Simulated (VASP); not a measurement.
Wanted: the native input for a VASP 6.6.1 run.

* Task: single point
* Functional: PBE
* Potentials or basis: VASP PAW PBE potentials, release 64 (Ta_pv)
* Cutoff: 500 eV
* k mesh: 12 × 12 × 12
* Occupations: fermi-dirac, width 0.05 eV
* Spin: no spin polarisation
* Dipole correction: no
* Further INCAR settings: ALGO = Normal; EDIFF = 1e-06; NBANDS = 12

The structure of Ta lies in POSCAR:

```
Ta
1.0
   -1.6512800000      1.6512800000      1.6512800000
    1.6512800000     -1.6512800000      1.6512800000
    1.6512800000      1.6512800000     -1.6512800000
Ta
1
Direct
    0.0000000000      0.0000000000      0.0000000000
```

The input as run:

INCAR

```
PREC     = Accurate       # precision mode
ENCUT    = 500            # plane-wave cutoff, eV
EDIFF    = 1E-6           # SCF threshold, eV
ISMEAR   = -1             # smearing method
SIGMA    = 0.05           # smearing width, eV
LREAL    = False          # projectors in reciprocal space
LASPH    = True           # aspherical terms in the spheres
NELM     = 120            # most SCF steps
ALGO     = Normal         # electronic algorithm
ISIF     = 2              # what is computed and relaxed
LWAVE    = False          # write WAVECAR
LCHARG   = True           # write CHGCAR
GGA      = PE             # functional
LELF     = True           # ELF
LVHAR    = True         
NBANDS   = 12             # bands
GGA_COMPAT= False
```

KPOINTS

```
Automatic mesh
0
Gamma
  12 12 12
```

Potentials or basis: VASP PAW PBE potentials, release 64 (Ta_pv).

Launch:

```sh
$ cat potpaw_PBE.64/Ta_pv/POTCAR > POTCAR
$ mpirun -np 1 vasp_std > vasp.out
```

Results of the run:

* Pressure: 2.5 GPa
* Band gap on the k mesh: zero (an odd number of electrons rules out a gap without spin polarisation)

Caveat: spin-orbit coupling is left out, which moves the levels of the heavy elements.

Wall time 16 s on 1 thread of Intel Xeon 8481C, on a shared host, peak memory 0.15 GiB.
